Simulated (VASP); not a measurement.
Input of a VASP 6.6.1 run:

The input INCAR:

```
SYSTEM = C41O
ALGO = Normal
DIPOL = 0.5 0.5 0.285
EDIFF = 1E-6
ENCUT = 520
GGA = PE
IDIPOL = 3
ISIF = 2
ISMEAR = 0
IVDW = 12
LASPH = .TRUE.
LCHARG = .FALSE.
LDIPOL = .TRUE.
LREAL = Auto
LUSENCCL = .FALSE.
LWAVE = .FALSE.
NBANDS = 112
NELM = 60
PREC = Accurate
SIGMA = 0.05
```

File KPOINTS:

```
k-points
0
G
  4 4 1
  0 0 0
```

POSCAR

```
C41O
1.0
    7.2946484380      0.0000000000      0.0000000000
   -3.3317658956      7.8620301879      0.0000000000
    0.0000000000      0.0000000000     23.5809581711
C O
41 1
Direct
    0.2500899670      0.1666966556      0.1696283913
    0.2500899670      0.6666966556      0.1696283913
    0.7500899670      0.1666966556      0.1696283913
    0.7500899670      0.6666966556      0.1696283913
    0.2499100331      0.3333033444      0.1696283913
    0.2499100331      0.8333033444      0.1696283913
    0.7499100330      0.3333033444      0.1696283913
    0.7499100331      0.8333033444      0.1696283913
    0.2500899670      0.4166966557      0.2218942371
    0.2500899670      0.9166966557      0.2218942371
    0.7500899670      0.4166966557      0.2218942371
    0.7500899670      0.9166966557      0.2218942371
    0.2499100331      0.0833033444      0.2218942371
    0.2499100331      0.5833033444      0.2218942371
    0.7499100331      0.0833033444      0.2218942371
    0.7499100331      0.5833033444      0.2218942371
    0.2500106166      0.1676584830      0.2741412246
    0.2500106166      0.6676584830      0.2741412246
    0.7500106166      0.1676584830      0.2741412246
    0.7500106166      0.6676584830      0.2741412246
    0.2499893834      0.3323415170      0.2741412246
    0.2499893834      0.8323415170      0.2741412246
    0.7499893834      0.3323415170      0.2741412246
    0.7499893834      0.8323415170      0.2741412246
    0.2500643137      0.4183240206      0.3266192408
    0.2500643137      0.9183240206      0.3266192408
    0.7500643137      0.4183240206      0.3266192408
    0.7500643137      0.9183240206      0.3266192408
    0.2499356863      0.0816759794      0.3266192408
    0.2499356863      0.5816759794      0.3266192408
    0.7499356863      0.0816759794      0.3266192408
    0.7499356863      0.5816759794      0.3266192408
    0.2498811848      0.1772167637      0.3744953071
    0.2498811848      0.6772167637      0.3744953071
    0.7498811848      0.1772167637      0.3744953071
    0.7498811848      0.6772167637      0.3744953071
    0.2501188152      0.3227832363      0.3744953071
    0.2501188152      0.8227832363      0.3744953071
    0.7501188152      0.3227832363      0.3744953071
    0.7501188152      0.8227832363      0.3744953071
    0.4998811848      0.3022167637      0.5377626337
    0.4998811848      0.3022167637      0.4889944712
```

Potentials or basis: VASP PAW PBE potentials, release 64 (C, O).

The run is started by

```bash
$ cat potpaw_PBE.64/C/POTCAR potpaw_PBE.64/O/POTCAR > POTCAR
$ mpirun -np 1 vasp_std > vasp.out
```

**Question.** What does it give for the largest force?

**Answer.** 6.693 eV/Å.

**Question.** Estimate the band gap on the k mesh.

**Answer.** 0.01 eV (least direct gap 0.03 eV).

**Question.** Estimate the dispersion energy per atom.

**Answer.** -0.113 eV.

Forces on the atoms (eV/Å):
```
C   -2.575  6.078  1.103
C   -2.577  6.075  1.104
C   -2.573  6.077  1.103
C   -2.577  6.074  1.104
C    2.575 -6.078  1.103
C    2.576 -6.075  1.104
C    2.573 -6.078  1.104
C    2.578 -6.073  1.103
C   -0.158  0.379 -1.156
C   -0.161  0.380 -1.159
C   -0.160  0.380 -1.156
C   -0.162  0.380 -1.158
C    0.161 -0.378 -1.156
C    0.161 -0.380 -1.158
C    0.158 -0.378 -1.156
C    0.161 -0.380 -1.157
C    0.004 -0.002  0.011
C    0.002 -0.003  0.018
C    0.003 -0.009  0.013
C    0.002 -0.004  0.017
C    0.000  0.007  0.010
C   -0.002  0.004  0.018
C   -0.003  0.002  0.015
C   -0.002  0.004  0.018
C    0.006  0.002  0.000
C    0.000  0.018 -0.012
C   -0.004  0.018  0.011
C    0.003  0.021 -0.010
C   -0.005 -0.008  0.007
C   -0.004 -0.021 -0.012
C   -0.003 -0.002 -0.010
C   -0.001 -0.020 -0.008
C   -0.006 -0.076 -0.008
C    0.037 -0.082  0.048
C    0.032 -0.076  0.057
C    0.035 -0.077  0.047
C   -0.054  0.064  0.015
C   -0.036  0.083  0.049
C    0.007  0.060 -0.006
C   -0.036  0.076  0.049
C    0.001 -0.008 -0.729
O    0.029  0.024  0.821
```

The PBE+D3(BJ) single point behind this (42 atoms in its input) took 4.6 min on one NVIDIA H100 GPU, with one MPI rank of AMD EPYC 7R13 (Zen 3). The host and GPU were shared with other jobs, which can slow a run.
